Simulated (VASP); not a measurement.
BO, 2 atoms in the cell. The cell holds a sheet with vacuum, 2 atoms: a = 2.368 Å, b = 2.368 Å, c = 23.800 Å, α = 90.00°, β = 90.00°, γ = 90.00°. The cell was generated, and may not be a known phase.

| Property | Result |
| --- | --- |
| Program | VASP 6.6.1 |
| Task | single point |
| Functional | PBE |
| Potentials or basis | VASP PAW PBE potentials, release 64 (B, O) |
| Cutoff | 520 eV |
| k mesh | 24 × 24 × 1 |
| Occupations | gaussian, width 0.1 eV |
| Spin | no spin polarisation |
| Dipole correction | yes |
| Further INCAR settings | ALGO = Normal; EDIFF = 1e-06; NBANDS = 12; NELMDL = -8 |

Potentials or basis: VASP PAW PBE potentials, release 64 (B, O).

Run with:

```bash
$ cat potpaw_PBE.64/B/POTCAR potpaw_PBE.64/O/POTCAR > POTCAR
$ mpirun -np 1 vasp_std > vasp.out
```

Hardware: 1 thread of Intel Xeon 8481C, with other jobs on the host.

Problem. How long does it take, and how much memory?

Solution. Wall time 3.8 min on 1 thread of Intel Xeon 8481C, with other jobs on the host, peak memory 0.31 GiB. Counts: scf iterations 22, k points 91.
